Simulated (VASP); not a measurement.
# Li16Br3Cl13 (P1) in VASP: single point with HSE06

Aim: the single point of Li16Br3Cl13 with HSE06.

All numbers are computed with VASP 6.6.1; they aren't measurements. Logs are shortened: lines on timing, memory, paths and dates and some standing lists are left out, and cuts for length are marked.

**1. The cell of the first run**

The typed cell holds 64 atoms: a = 10.267 Å, b = 10.267 Å, c = 10.267 Å, α = 90.00°, β = 90.00°, γ = 90.00°.

**2. Single point, HSE06**

The input, POSCAR:

```
Li16Br3Cl13
1.0
   10.2667050000      0.0000000000      0.0000000000
    0.0000000000     10.2667050000      0.0000000000
    0.0000000000      0.0000000000     10.2667050000
Br Cl Li
6 26 32
Direct
    0.2519340000      0.0000000000      0.0001910000
    0.2509310000      0.0008700000      0.5004230000
    0.9987770000      0.2520340000      0.0011830000
    0.9976740000      0.9989790000      0.7495060000
    0.5010960000      0.4989500000      0.2503840000
    0.2489730000      0.7488680000      0.2504380000
    0.2501640000      0.4999990000      0.9972670000
    0.2487110000      0.4989330000      0.5026820000
    0.7474910000      0.9987160000      0.0017010000
    0.7486050000      0.9999960000      0.4995700000
    0.7496450000      0.5011000000      0.9987980000
    0.7509170000      0.5000270000      0.5018530000
    0.9981640000      0.2528990000      0.4995530000
    0.9968170000      0.7475590000      0.0003200000
    0.9966820000      0.7474220000      0.5003850000
    0.5014760000      0.2503030000      0.9990330000
    0.5017160000      0.2503240000      0.5017480000
    0.5028890000      0.7496350000      0.9975450000
    0.5027360000      0.7498410000      0.5031740000
    0.9953640000      0.9999550000      0.2518900000
    0.9981670000      0.5000860000      0.2515500000
    0.9993670000      0.5010230000      0.7487410000
    0.5039730000      0.0009240000      0.2505400000
    0.5025290000      0.0000120000      0.7502010000
    0.5005570000      0.5000280000      0.7500090000
    0.2498570000      0.2513510000      0.2519650000
    0.2529090000      0.2538990000      0.7488710000
    0.2512200000      0.7457660000      0.7501480000
    0.7499020000      0.2490610000      0.2518710000
    0.7473850000      0.2514990000      0.7490160000
    0.7507460000      0.7508540000      0.2506020000
    0.7487020000      0.7484770000      0.7502770000
    0.9902950000      0.9920220000      0.0080080000
    0.9909030000      0.9984270000      0.4937560000
    0.9975730000      0.5070580000      0.9992340000
    0.9978530000      0.5016150000      0.4998510000
    0.5080630000      0.9982910000      0.0004940000
    0.5081420000      0.9996860000      0.5003690000
    0.5021170000      0.5017320000      0.9931030000
    0.5023320000      0.5006250000      0.5071860000
    0.2577110000      0.2587040000      0.9979430000
    0.2522800000      0.2583500000      0.5019740000
    0.2527370000      0.7413580000      0.9928510000
    0.2495980000      0.7410510000      0.5077030000
    0.7428410000      0.2519690000      0.9998320000
    0.7485900000      0.2521400000      0.5007740000
    0.7486660000      0.7479550000      0.9988320000
    0.7492520000      0.7480090000      0.5021610000
    0.2489200000      0.0082740000      0.2502440000
    0.2578280000      0.0022720000      0.7502780000
    0.2423220000      0.4927890000      0.2496600000
    0.2499010000      0.4986070000      0.7496630000
    0.7495260000      0.0015520000      0.2512650000
    0.7430110000      0.0005120000      0.7507550000
    0.7565770000      0.4982450000      0.2504900000
    0.7496510000      0.4999620000      0.7503590000
    0.9980170000      0.2502860000      0.2576690000
    0.9991470000      0.2571560000      0.7427880000
    0.9925620000      0.7497100000      0.2520940000
    0.9977310000      0.7429530000      0.7485350000
    0.5020970000      0.2430340000      0.2526960000
    0.5008790000      0.2504330000      0.7489840000
    0.5075250000      0.7568910000      0.2512650000
    0.5017310000      0.7498630000      0.7500400000
```

The input, INCAR.step1:

```
SYSTEM = Li16Br3Cl13
PREC     = Accurate       ! precision mode
ENCUT    = 520            ! plane-wave cutoff, eV
EDIFF    = 1E-5           ! SCF threshold, eV
ISMEAR   = -1             ! smearing method
SIGMA    = 0.05           ! smearing width, eV
LREAL    = Auto         
LASPH    = .TRUE.         ! aspherical terms in the spheres
NELM     = 80             ! most SCF steps
ALGO     = Normal         ! electronic algorithm
ISIF     = 2              ! what is computed and relaxed
LWAVE    = .TRUE.         ! write WAVECAR
NBANDS   = 198            ! bands
GGA      = PE             ! functional
LUSENCCL = .FALSE.
```

The input, INCAR.step2:

```
SYSTEM = Li16Br3Cl13
PREC     = Accurate       ! precision mode
ENCUT    = 520            ! plane-wave cutoff, eV
EDIFF    = 1E-6           ! SCF threshold, eV
ISMEAR   = -1             ! smearing method
SIGMA    = 0.05           ! smearing width, eV
LREAL    = Auto         
LASPH    = .TRUE.         ! aspherical terms in the spheres
NELM     = 80             ! most SCF steps
ALGO     = Normal         ! electronic algorithm
ISIF     = 2              ! what is computed and relaxed
LWAVE    = .FALSE.        ! write WAVECAR
LCHARG   = .TRUE.         ! write CHGCAR
GGA      = PE             ! functional
LHFCALC  = .TRUE.         ! exact exchange
HFSCREEN = 0.2079         ! screening, 1/A
PRECFOCK = Fast         
LELF     = .TRUE.         ! ELF
LVHAR    = .TRUE.       
NBANDS   = 198            ! bands
ISTART   = 1            
LUSENCCL = .FALSE.
```

The input, KPOINTS:

```
Automatic mesh
0
G
  1 1 1
  0 0 0
```

Potentials or basis: VASP PAW PBE potentials, release 64 (Br, Cl, Li_sv).

Started as:

```
cat potpaw_PBE.64/Br/POTCAR potpaw_PBE.64/Cl/POTCAR potpaw_PBE.64/Li_sv/POTCAR > POTCAR
cp INCAR.step1 INCAR
mpirun -np 1 vasp_gam > vasp.out
cp INCAR.step2 INCAR
mpirun -np 1 vasp_gam > vasp.out
```

OUTCAR:

```text
SYSTEM = Li16Br3Cl13
   PREC = Accurate
   ENCUT = 520
   EDIFF = 1E-6
   ISMEAR = -1
   LREAL = Auto
   LASPH = .TRUE.
   NELM = 80
   ISIF = 2
   GGA = PE
   LHFCALC = .TRUE.
   HFSCREEN = 0.2079
   PRECFOCK = Fast
   ISTART = 1

 ion  position               nearest neighbor table
   1  0.252  0.000  0.000-  50 2.57  49 2.57  37 2.63  43 2.66  41 2.66  33 2.69
   2  0.251  0.001  0.500-  50 2.57  49 2.57  38 2.64  42 2.64  44 2.67  34 2.67
   3  0.999  0.252  0.001-  35 2.62  45 2.63  57 2.63  58 2.65  41 2.66  33 2.67
   4  0.998  0.999  0.750-  54 2.61  34 2.63  60 2.63  58 2.65  33 2.66  50 2.67
   5  0.501  0.499  0.250-  55 2.62  61 2.63  40 2.64  39 2.64  63 2.65  51 2.66
   6  0.249  0.749  0.250-  51 2.63  59 2.63  44 2.64  43 2.65  63 2.66  49 2.66
[... 56 lines left out ...]
  63  0.508  0.757  0.251-  31 2.50  23 2.51  19 2.59  18 2.61   5 2.65   6 2.66
  64  0.502  0.750  0.750-  19 2.53  32 2.54  18 2.54  25 2.57  24 2.57  28 2.57

  LATTYP: Found a simple cubic cell.
 ALAT       =    10.2667050000

  Lattice vectors:

 A1 = (  10.2667050000,   0.0000000000,   0.0000000000)
 A2 = (   0.0000000000,  10.2667050000,   0.0000000000)
 A3 = (   0.0000000000,   0.0000000000,  10.2667050000)

Analysis of symmetry for initial positions (statically):
=====================================================================
 Subroutine PRICEL returns:
 Original cell was already a primitive cell.

 Routine SETGRP: Setting up the symmetry group for a
 simple cubic supercell.

 Subroutine GETGRP returns: Found  1 space group operations
 (whereof  1 operations were pure point group operations)
 out of a pool of 48 trial point group operations.

The static configuration has the point symmetry C_1 .

Analysis of symmetry for dynamics (positions and initial velocities):
=====================================================================
 Subroutine PRICEL returns:
 Original cell was already a primitive cell.

 Routine SETGRP: Setting up the symmetry group for a
 simple cubic supercell.

 Subroutine GETGRP returns: Found  1 space group operations
 (whereof  1 operations were pure point group operations)
 out of a pool of 48 trial point group operations.

The dynamic configuration has the point symmetry C_1 .

 Subroutine INISYM returns: Found  1 space group operations
 (whereof  1 operations are pure point group operations),
 and found     1 'primitive' translations

----------------------------------------------------------------------------------------

[... 208 lines left out ...]
   EFERMI_NEDOS =   21; number of points for ismear=-14 and -15
   IALGO  =     38    algorithm
   IMIX   =      1    mixing-type and parameters
     AMIX     =   0.40;   BMIX     =  1.00
     AMIX_MAG =   1.60;   BMIX_MAG =  1.00
  volume/ion in A,a.u.               =      16.91       114.11
  Fermi-wavevector in a.u.,A,eV,Ry     =   1.090671  2.061069 16.184988  1.189563
  Thomas-Fermi vector in A             =   2.226900
   LORBIT       =      0    0 simple, 1 ext, 2 COOP (PROOUT), +10 PAW based schemes
   GGA     = PE    functional components
   LHFCALC =     T    Hartree Fock is set to
   PRECFOCK=fast      Normal, Fast or Accurate (Low or Medium for compatibility)
   ENCUT4O =  -1.0   cutoff for four orbital integrals eV
   NKREDX  =     1    reduce k-point grid by
   NKREDY  =     1    reduce k-point grid by
   NKREDZ  =     1    reduce k-point grid by
   AEXX    =    0.2500 exact exchange contribution
   HFSCREEN=    0.2079 screening length (either q_TF or 0.3 A-1)
   HFSCREENC=   0.2079 screening length for correlation (either q_TF or 0.3 A-1)
   ENCUTFOCK=  -1.0 apply spherical cutoff to Coloumb kernel
   IVDW    =     0    specifies the selected vdW correction
   LEPSILON=     F    determine dielectric tensor
   LRPA    =     F    only Hartree local field effects (RPA)
 non-spin polarized calculation
  energy-cutoff  :      520.00
  volume of cell :     1082.16
 maximum number of plane-waves:     14520
 NGX is ok and might be reduce to    80

 number of electron     320.0000038 magnetization

 Free energy of the ion-electron system (eV)
  ---------------------------------------------------
  ext. energy  EPLUGINS =         0.00000000
  ---------------------------------------------------
  free energy    TOTEN  =      -264.90459775 eV

  energy without entropy =     -264.90459775  energy(sigma->0) =     -264.90459775

 E-fermi :   1.4854     XC(G=0):  -7.3444

 val. band max:        0.2467055525   @ k =   0.0000   0.0000   0.0000
 cond. band min:       7.5161768366   @ k =   0.0000   0.0000   0.0000
 fundamental gap:      7.2694712841
 Fermi energy:         1.4853687837

 k-point     1 :       0.0000    0.0000    0.0000
  band No.  band energies     occupation
      1     -46.5624      2.00000
      2     -46.5620      2.00000
      3     -46.5587      2.00000
      4     -46.5569      2.00000
      5     -46.5561      2.00000
      6     -46.5557      2.00000
[... 164 lines left out ...]
    171       9.1631      0.00000
    172       9.2041      0.00000
 [bands above 172 left out]

------------------------ aborting loop because EDIFF is reached ----------------------------------------

  FORCE on cell =-STRESS in cart. coord.  units (eV):
  Direction    XX          YY          ZZ          XY          YZ          ZX
  --------------------------------------------------------------------------------------
  -------------------------------------------------------------------------------------
  Total        8.6583231      8.6519263      9.0201264      0.0382039     -0.0235703     -0.0315587
  in kB       12.8189107     12.8094401     13.3545715      0.0565620     -0.0348966     -0.0467236
  external PRESSURE =      12.9943074 kB  Pullay stress =       0.0000000 kB

 VOLUME and BASIS-vectors are now :
 -----------------------------------------------------------------------------
  energy-cutoff  :      520.00
  volume of cell :     1082.16
      direct lattice vectors                 reciprocal lattice vectors
    10.266705000  0.000000000  0.000000000     0.097402234  0.000000000  0.000000000
     0.000000000 10.266705000  0.000000000     0.000000000  0.097402234  0.000000000
     0.000000000  0.000000000 10.266705000     0.000000000  0.000000000  0.097402234

 POSITION                                       TOTAL-FORCE (eV/Angst)
 -----------------------------------------------------------------------------------
      2.58653      0.00000      0.00196         0.001866      0.000331     -0.000685
      2.57623      0.00893      5.13770        -0.000763      0.001620     -0.001970
     10.25415      2.58756      0.01215        -0.004575      0.007412      0.000926
     10.24282     10.25622      7.69496        -0.002509     -0.001436     -0.005661
      5.14460      5.12257      2.57062         0.000942      0.005667     -0.002310
      2.55613      7.68841      2.57117         0.001022      0.000788     -0.004569
[... 56 lines left out ...]
      5.21061      7.77078      2.57966        -0.032575     -0.030374     -0.010892
      5.15112      7.69862      7.70044        -0.012065      0.001139     -0.001048
 -----------------------------------------------------------------------------------
    total drift:                               -0.016302     -0.012327     -0.069784

  FREE ENERGIE OF THE ION-ELECTRON SYSTEM (eV)
  ---------------------------------------------------
  free  energy   TOTEN  =      -264.9045977538 eV

  energy  without entropy=     -264.9045977537  energy(sigma->0) =     -264.90459775
```

Run time: 2.5 min. Hardware: 1 × NVIDIA H100 80GB with 1 thread of Intel Xeon Platinum 8481C at 2.70GHz (Sapphire Rapids), shared host; peak memory 1.7 GiB.

What came out:

```
Free energy            : -264.9046 eV
Largest force          : 0.049 eV/Å
Band gap on the k mesh : 7.27 eV
```

Forces in eV/Å, atoms in the order of the input:
```
Br   0.002  0.000 -0.001
Br  -0.001  0.002 -0.002
Br  -0.005  0.007  0.001
Br  -0.003 -0.001 -0.006
Br   0.001  0.006 -0.002
Br   0.001  0.001 -0.005
Cl   0.001  0.002 -0.005
Cl  -0.004 -0.003  0.013
Cl  -0.008 -0.003  0.000
Cl  -0.006  0.002 -0.005
Cl   0.001  0.005 -0.004
Cl   0.000 -0.001  0.002
Cl  -0.007  0.011 -0.004
Cl  -0.014 -0.013 -0.001
Cl  -0.009 -0.014  0.003
Cl   0.009  0.000 -0.008
Cl   0.008  0.000  0.005
Cl   0.008 -0.001 -0.008
Cl   0.014 -0.004  0.007
Cl  -0.010  0.001  0.004
Cl  -0.008 -0.001  0.011
Cl  -0.003  0.005  0.001
Cl   0.017  0.007  0.005
Cl   0.012  0.001  0.002
Cl   0.001  0.000  0.001
Cl   0.001  0.006  0.005
Cl   0.007  0.014 -0.002
Cl   0.006 -0.013 -0.001
Cl  -0.003 -0.001  0.009
Cl  -0.011  0.007 -0.002
Cl   0.000  0.000  0.002
Cl  -0.007 -0.008  0.000
Li   0.017  0.026 -0.032
Li   0.021  0.004  0.036
Li   0.017 -0.032  0.013
Li   0.013 -0.011  0.006
Li  -0.028  0.010 -0.003
Li  -0.024  0.000  0.000
Li  -0.013 -0.010  0.037
Li  -0.016 -0.005 -0.032
Li  -0.030 -0.023  0.016
Li  -0.016 -0.025 -0.013
Li  -0.024  0.022  0.031
Li   0.011  0.024 -0.029
Li   0.034 -0.011  0.003
Li   0.007 -0.013 -0.004
Li   0.007  0.012  0.005
Li   0.009  0.011 -0.011
Li   0.012 -0.029 -0.001
Li  -0.035 -0.009  0.000
Li   0.032  0.031  0.007
Li   0.002  0.010  0.010
Li   0.005 -0.008 -0.017
Li   0.039 -0.002 -0.005
Li  -0.035  0.011 -0.005
Li   0.007 -0.002 -0.005
Li   0.012 -0.005 -0.031
Li   0.010 -0.034  0.033
Li   0.032  0.002 -0.011
Li   0.016  0.038  0.012
Li  -0.017  0.036 -0.019
Li  -0.011 -0.005  0.005
Li  -0.033 -0.030 -0.011
Li  -0.012  0.001 -0.001
```

Caveat: the k points lie up to 0.61 Å⁻¹ apart; the cutoff is under 1.25 times the usual one of these potentials, so pressure, stress and relaxed cells hold a basis-set (Pulay) error; the PAW data sets were made with another functional, which shifts forces and pressure a little.
